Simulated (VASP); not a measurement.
In:

```
In
1.0
     5.28646    0.00000    0.00000
    -2.64323    4.57821    0.00000
     0.00000    0.00000    3.24060
In
3
Direct
  0.00000 0.00000 0.00000
  0.33333 0.66667 0.50000
  0.66667 0.33333 0.50000
```

This isn't the form of In at room conditions, which is tetragonal.

| Property | Result |
| --- | --- |
| Program | VASP 6.6.1 |
| Task | relaxation of cell and atoms |
| Functional | r2SCAN |
| Potentials or basis | VASP PAW PBE potentials, release 64 (In_d) |
| Cutoff | 600 eV |
| k mesh | 7 × 7 × 10 |
| Occupations | fermi-dirac, width 0.1 eV |
| Spin | no spin polarisation |

At the start: pressure 1.1 GPa; volume 26.14 Å³/atom.

Question: Where does the relaxation end?

Answer: Over 8 steps the energy falls by 2.3 meV/atom and the volume is 26.78 Å³/atom (+2.4 %); space group P6/mmm (No. 191, to 0.1 Å) before and after.

The path:
| step | energy change (eV) | largest force (eV/Å) | pressure (GPa) | volume (Å³) |
| --- | --- | --- | --- | --- |
| 1 | 0.0000 | 0.0000 | 1.08 | 78.43 |
| 2 | -0.0065 | 0.0000 | -0.05 | 80.45 |
| 3 | -0.0065 | 0.0000 | -0.05 | 80.41 |
| 4 | -0.0065 | 0.0000 | -0.01 | 80.37 |
| 5 | -0.0068 | 0.0000 | 0.04 | 80.36 |
| 6 | -0.0069 | 0.0000 | 0.02 | 80.36 |
| 7 | -0.0070 | 0.0000 | 0.04 | 80.35 |
| 8 | -0.0070 | 0.0000 | 0.02 | 80.35 |

Final structure:
```
In
1.0
     5.31228    0.00000    0.00000
    -2.65614    4.60057    0.00000
     0.00000    0.00000    3.28769
In
3
Direct
  0.00000 0.00000 0.00000
  0.33333 0.66667 0.50000
  0.66667 0.33333 0.50000
```

Caveat: the PAW data sets were made with another functional, which shifts forces and pressure a little.

Time and hardware: the r2SCAN cell relaxation behind this (3 atoms in its input) needed 52 min of wall time on one MPI rank of Intel Xeon 8259CL. Launch command: `mpirun -np 1 vasp_std > vasp.out`. The host was shared with other jobs, which can slow a run.
